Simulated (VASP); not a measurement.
# Hg (Im-3m) in VASP: a series of runs, part 2 of 2

VASP 6.6.1. The steps go on from the part before.

**3. Relaxation of cell and atoms, PBE, target pressure 40 GPa, at which the enthalpy is minimised**

This run uses another cell than the first one, of 17.67 Å³/atom.

File INCAR:

```
SYSTEM = Hg
ALGO     = Normal         ! electronic algorithm
EDIFF    = 1E-6           ! SCF threshold, eV
EDIFFG   = -0.005         ! ionic threshold
ENCUT    = 600            ! plane-wave cutoff, eV
GGA      = PE             ! functional
IBRION   = 2              ! ionic algorithm
ISIF     = 3              ! what is computed and relaxed
ISMEAR   = -1             ! smearing method
LASPH    = .True.         ! aspherical terms in the spheres
LCHARG   = .False.        ! write CHGCAR
LREAL    = .False.        ! projectors in reciprocal space
LWAVE    = .False.        ! write WAVECAR
NELM     = 100            ! most SCF steps
NSW      = 60             ! ionic steps
PREC     = Accurate       ! precision mode
PSTRESS  = 400.0        
SIGMA    = 0.05           ! smearing width, eV
```

File KPOINTS:

```
k-points
0
Gamma
  16 16 16
  0 0 0
```

File POSCAR:

```
Hg
1.0
   -1.6408399673      1.6408399673      1.6408399673
    1.6408399673     -1.6408399673      1.6408399673
    1.6408399673      1.6408399673     -1.6408399673
Hg
1
Direct
    0.0000000000      0.0000000000      0.0000000000
```

Potentials or basis: VASP PAW PBE potentials, release 64 (Hg).

Started as:

```
> cat potpaw_PBE.64/Hg/POTCAR > POTCAR
> mpirun -np 1 vasp_std > vasp.out
```

OUTCAR:

```text
SYSTEM = Hg
   EDIFF = 1E-6
   EDIFFG = -0.005
   ENCUT = 600
   GGA = PE
   IBRION = 2
   ISIF = 3
   ISMEAR = -1
   LASPH = .True.
   LREAL = .False.
   NELM = 100
   NSW = 60
   PREC = Accurate
   PSTRESS = 400.0

 ion  position               nearest neighbor table
   1  0.000  0.000  0.000-

  LATTYP: Found a body centered cubic cell.
 ALAT       =     3.2816799346

  Lattice vectors:

 A1 = (  -1.6408399673,   1.6408399673,   1.6408399673)
 A2 = (   1.6408399673,  -1.6408399673,   1.6408399673)
 A3 = (   1.6408399673,   1.6408399673,  -1.6408399673)

Analysis of symmetry for initial positions (statically):
=====================================================================
 Subroutine PRICEL returns:
 Original cell was already a primitive cell.

 Routine SETGRP: Setting up the symmetry group for a
 body centered cubic supercell.

 Subroutine GETGRP returns: Found 48 space group operations
 (whereof 48 operations were pure point group operations)
 out of a pool of 48 trial point group operations.

The static configuration has the point symmetry O_h .

Analysis of symmetry for dynamics (positions and initial velocities):
=====================================================================
 Subroutine PRICEL returns:
 Original cell was already a primitive cell.

 Routine SETGRP: Setting up the symmetry group for a
 body centered cubic supercell.

 Subroutine GETGRP returns: Found 48 space group operations
 (whereof 48 operations were pure point group operations)
 out of a pool of 48 trial point group operations.

The dynamic configuration has the point symmetry O_h .

 Subroutine INISYM returns: Found 48 space group operations
 (whereof 48 operations are pure point group operations),
 and found     1 'primitive' translations

----------------------------------------------------------------------------------------

[... 122 lines left out ...]
 non-spin polarized calculation
  energy-cutoff  :      600.00
  volume of cell :       17.67
 maximum number of plane-waves:       604
   NGX = 11   NGY = 11   NGZ = 11

--------------------------------------- Ionic step        1  -------------------------------------------

 number of electron      12.0000002 magnetization

 Free energy of the ion-electron system (eV)
  ---------------------------------------------------
  ext. energy  EPLUGINS =         0.00000000
  ---------------------------------------------------
  free energy    TOTEN  =         0.58647923 eV

  energy without entropy =        0.58920950  energy(sigma->0) =        0.58784436

------------------------ aborting loop because EDIFF is reached ----------------------------------------

  FORCE on cell =-STRESS in cart. coord.  units (eV):
  Direction    XX          YY          ZZ          XY          YZ          ZX
  --------------------------------------------------------------------------------------
  -------------------------------------------------------------------------------------
  Total        4.5877869      4.5877869      4.5877869     -0.0000000      0.0000000      0.0000000
  in kB      415.9634331    415.9634331    415.9634331     -0.0000000      0.0000000      0.0000000
  external PRESSURE =      15.9634331 kB  Pullay stress =     400.0000000 kB
[... 61 lines left out ...]
--------------------------------------- Ionic step        3  -------------------------------------------

 number of electron      12.0000002 magnetization

 Free energy of the ion-electron system (eV)
  ---------------------------------------------------
  ext. energy  EPLUGINS =         0.00000000
  ---------------------------------------------------
  free energy    TOTEN  =         0.55553943 eV

  energy without entropy =        0.55821139  energy(sigma->0) =        0.55687541

 E-fermi :   5.7805     XC(G=0): -12.4858

 val. band max:        5.6686804620   @ k =   0.4375   0.0625   0.0000
 cond. band min:       5.8086785773   @ k =   0.5000   0.5000   0.2500
 fundamental gap:      0.1399981153
 Fermi energy:         5.7804658184

 k-point     1 :       0.0000    0.0000    0.0000
  band No.  band energies     occupation
      1      -6.2778      2.00000
      2      -2.8913      2.00000
      3      -2.8913      2.00000
      4      -2.8913      2.00000
      5      -1.3702      2.00000
      6      -1.3702      2.00000
      7      21.4082      0.00000
      8      21.4082      0.00000
      9      21.4082      0.00000
     10      26.2499      0.00000
[... 287 lines left out ...]
 k-point    24 :       0.2500    0.1875    0.0000
  band No.  band energies     occupation
      1      -3.9340      2.00000
      2      -3.2772      2.00000
      3      -2.4557      2.00000
      4      -1.6232      2.00000
      5      -1.1703      2.00000
      6       0.9837      2.00000
      7      10.5098      0.00000
      8      13.5163      0.00000
      9      17.7775      0.00000
     10      23.3925      0.00000

 [... further k-points ...]

------------------------ aborting loop because EDIFF is reached ----------------------------------------

  FORCE on cell =-STRESS in cart. coord.  units (eV):
  Direction    XX          YY          ZZ          XY          YZ          ZX
  --------------------------------------------------------------------------------------
  -------------------------------------------------------------------------------------
  Total        4.4418231      4.4418231      4.4418231      0.0000000      0.0000000      0.0000000
  in kB      399.9784787    399.9784787    399.9784787      0.0000000      0.0000000      0.0000000
  external PRESSURE =      -0.0215213 kB  Pullay stress =     400.0000000 kB
[... 20 lines left out ...]
  energy  without entropy=        0.5582113901  energy(sigma->0) =        0.55687541

  enthalpy is  TOTEN    =         4.9976015006 eV   P V=        4.4420620698

 reached required accuracy - stopping structural energy minimisation
```

OSZICAR:

```text
N       E                     dE             d eps       ncg     rms          rms(c)
DAV:   1     0.759467697508E+02    0.75947E+02   -0.77738E+03  3076   0.136E+03
DAV:   2     0.144319693343E+01   -0.74504E+02   -0.70936E+02  2994   0.271E+02
DAV:   3     0.528686707130E+00   -0.91451E+00   -0.91410E+00  3332   0.360E+01
[... 20 lines left out ...]
DAV:   3     0.555214041974E+00    0.35631E-02   -0.10603E-02  3158   0.133E+00    0.452E-01
DAV:   4     0.555539683637E+00    0.32564E-03   -0.51445E-04  3004   0.271E-01    0.354E-02
DAV:   5     0.555541196151E+00    0.15125E-05   -0.80722E-06  3024   0.292E-02    0.602E-03
DAV:   6     0.555540158159E+00   -0.10380E-05   -0.24003E-07  1630   0.593E-03    0.392E-03
DAV:   7     0.555539430748E+00   -0.72741E-06   -0.35186E-07  1548   0.755E-03
   3 F= 0.49976015E+01 E0= 0.49989375E+01  d E =-.599119E-03
```

It took 30 s on 1 thread of Intel Xeon Platinum 8275CL at 3.00GHz (Skylake/Cascade Lake), shared host; peak memory 0.17 GiB.

Results:

```
Free energy                                                : 0.5555 eV
Relaxed volume                                             : 17.79 Å³/atom
Relaxed cell                                               : a = 2.849 Å, b = 2.849 Å, c = 2.849 Å, α = 109.47°, β = 109.47°, γ = 109.47°
Space group after relaxing (to 0.1 Å)                      : Im-3m (No. 229)
Energy change on relaxing (the run minimises the enthalpy) : -30.9 meV/atom
Ionic steps                                                : 3
Pressure after relaxing                                    : 40.0 GPa
Band gap on the k mesh                                     : zero (bands 6 and 7 overlap by 4.29 eV)
```

Step by step:
```
step  energy change (eV)  largest force (eV/Å)  pressure (GPa)  volume (Å³)
   1              0.0000                0.0000           41.60        17.67
   2             -0.1097                0.0000           35.95        18.13
   3             -0.0309                0.0000           40.00        17.79
```

Final structure:
```yaml
crystal:
  lattice:
    - [-1.64459, 1.64459, 1.64459]
    - [1.64459, -1.64459, 1.64459]
    - [1.64459, 1.64459, -1.64459]
  atoms:
    - { symbol: Hg, position: [0.00000, 0.00000, 0.00000] }
```

Caveat: the cell is relaxed towards a set pressure, so the run minimises the enthalpy, not the energy; spin-orbit coupling is left out, which moves the levels of the heavy elements.

**4. Relaxation of cell and atoms, PBE, target pressure 40 GPa, at which the enthalpy is minimised**

This run uses another cell than the first one, of 17.66 Å³/atom.

File INCAR:

```
ALGO = Normal ; EDIFF = 1E-7
EDIFFG = -0.005 ; ENCUT = 600
GGA = PE ; IBRION = 2
ISIF = 3 ; ISMEAR = -1
LASPH = True ; LCHARG = False
LREAL = False ; LWAVE = False
NELM = 100 ; NSW = 32
PREC = Accurate ; PSTRESS = 400.0
SIGMA = 0.05
```

File KPOINTS:

```
k-points
0
Gamma
  16 16 16
```

File POSCAR:

```
Hg
1.0
   -1.6404530927      1.6404530927      1.6404530927
    1.6404530927     -1.6404530927      1.6404530927
    1.6404530927      1.6404530927     -1.6404530927
Hg
1
Direct
    0.0000000000      0.0000000000      0.0000000000
```

Started as:

```
> cat potpaw_PBE.64/Hg/POTCAR > POTCAR
> mpirun -np 1 vasp_std > vasp.out
```

It took 45 s on 1 thread of Intel Xeon Platinum 8275CL at 3.00GHz (Skylake/Cascade Lake), shared host; peak memory 0.16 GiB.

The run converged. Its results:

| Property | Result |
| --- | --- |
| Free energy | 0.5554 eV |
| Relaxed volume | 17.79 Å³/atom |
| Relaxed cell | a = 2.849 Å, b = 2.849 Å, c = 2.849 Å, α = 109.47°, β = 109.47°, γ = 109.47° |
| Space group after relaxing (to 0.1 Å) | Im-3m (No. 229) |
| Energy change on relaxing (the run minimises the enthalpy) | -34.3 meV/atom |
| Ionic steps | 3 |
| Pressure after relaxing | 40.0 GPa |
| Band gap on the k mesh | zero (bands 6 and 7 overlap by 4.29 eV) |

The path:
```tsv
step	energy change (eV)	largest force (eV/Å)	pressure (GPa)	volume (Å³)
1	0.0000	0.0000	41.76	17.66
2	-0.1207	0.0000	35.53	18.16
3	-0.0343	0.0000	39.99	17.79
```

Final structure:
```xyz
1
Lattice="-1.6446 1.6446 1.6446 1.6446 -1.6446 1.6446 1.6446 1.6446 -1.6446" Properties=species:S:1:pos:R:3 pbc="T T T"
Hg    0.0000    0.0000    0.0000
```

Levels at points of the mesh, in eV from the Fermi level:
| k point | band 4 | band 5 | band 6 | band 7 | band 8 | band 9 |
| --- | --- | --- | --- | --- | --- | --- |
| (0.00, 0.00, 0.00) | -8.67 | -7.15 | -7.15 | 15.63 | 15.63 | 15.63 |
| (0.50, 0.00, 0.00) | -7.03 | -5.99 | -3.03 | -0.61 | 10.59 | 11.05 |
| (0.50, 0.50, 0.50) | -6.27 | -6.27 | 3.67 | 3.67 | 3.67 | 5.56 |

Caveat: the cell is relaxed towards a set pressure, so the run minimises the enthalpy, not the energy; spin-orbit coupling is left out, which moves the levels of the heavy elements.

**5. Relaxation of cell and atoms, PBE**

File INCAR:

```
PREC = Accurate
ENCUT = 600
EDIFF = 1E-6
ISMEAR = -1
SIGMA = 0.05
LREAL = False
LASPH = True
NELM = 80
ALGO = Normal
ISIF = 3
LWAVE = False
LCHARG = False
GGA = PE
IBRION = 2
NSW = 60
EDIFFG = -0.005
```

File KPOINTS:

```
Automatic mesh
0
Gamma
  16 16 16
```

File POSCAR:

```
Hg
1.0
   -1.9475973037      1.9475973037      1.9475973037
    1.9475973037     -1.9475973037      1.9475973037
    1.9475973037      1.9475973037     -1.9475973037
Hg
1
Direct
    0.0000000000      0.0000000000      0.0000000000
```

Started as:

```
> cat potpaw_PBE.64/Hg/POTCAR > POTCAR
> mpirun -np 1 vasp_std > vasp.out
```

Wall time 1.9 min (1 thread of Intel Xeon Platinum 8275CL at 3.00GHz (Skylake/Cascade Lake), shared host); peak memory 0.2 GiB.

Results (log left out):

```yaml
Free_energy: -0.1811 eV
Relaxed_volume: 30.03 Å³/atom
Relaxed_cell: a = 3.392 Å, b = 3.392 Å, c = 3.392 Å, α = 109.47°, β = 109.47°, γ = 109.47°
Space_group_after_relaxing_to_0.1_Å: Im-3m (No. 229)
Energy_gained_by_relaxing: 0.2 meV/atom
Ionic_steps: 5
Pressure_after_relaxing: 0.0 GPa
Band_gap_on_the_k_mesh: zero (bands 6 and 7 overlap by 2.06 eV)
```

The path:
```
step  energy change (eV)  largest force (eV/Å)  pressure (GPa)  volume (Å³)
   1              0.0000                0.0000            0.15        29.55
   2             -0.0001                0.0000            0.11        29.67
   3             -0.0002                0.0000            0.03        29.97
   4             -0.0002                0.0000           -0.03        30.09
   5             -0.0002                0.0000            0.00        30.03
```

Final structure:
```
CELL_PARAMETERS angstrom
-1.95817 1.95817 1.95817
1.95817 -1.95817 1.95817
1.95817 1.95817 -1.95817
ATOMIC_POSITIONS crystal
Hg 0.00000 0.00000 0.00000
```

Levels at points of the mesh, in eV from the Fermi level:
```csv
k point,band 3,band 4,band 5,band 6,band 7,band 8,band 9,band 10
"(0.00, 0.00, 0.00)",-6.41,-6.41,-5.85,-5.85,13.31,13.31,13.31,14.40
"(0.50, 0.00, 0.00)",-5.90,-5.83,-5.46,-1.70,-0.43,8.23,9.35,12.51
"(0.50, 0.50, 0.50)",-5.55,-5.55,-5.55,1.63,3.77,3.77,3.77,8.97
```

Caveat: spin-orbit coupling is left out, which moves the levels of the heavy elements.

**6. Overview**

| task | cell | cutoff (eV) | gap on the mesh (eV) | pressure (GPa) |
| --- | --- | --- | --- | --- |
| single point | a = 3.373 Å, angles 109.5°, 1 atom | 520 | none | 0.1 |
| relaxation of cell and atoms | relaxed to 40 GPa from a = 2.842 Å, angles 109.5°, 1 atom | 600 | none | 40.0 |
| relaxation of cell and atoms | relaxed to 40 GPa from a = 2.841 Å, angles 109.5°, 1 atom | 600 | none | 40.0 |
| relaxation of cell and atoms | relaxed from a = 3.373 Å, angles 109.5°, 1 atom | 600 | none | 0.0 |

Alike in all rows: level PBE; potentials or basis VASP PAW PBE potentials, release 64 (Hg); no spin polarisation; k mesh 16 × 16 × 16; smearing fermi-dirac 0.05 eV.

Caveats: spin-orbit coupling is left out, which moves the levels of the heavy elements; the cell is relaxed towards a set pressure, so the run minimises the enthalpy, not the energy (at least some runs).

Total energies depend on the potentials used, so only differences within one code and one set of settings carry meaning.

The gap in the log of VASP goes by the Fermi energy; the results here count the filled bands.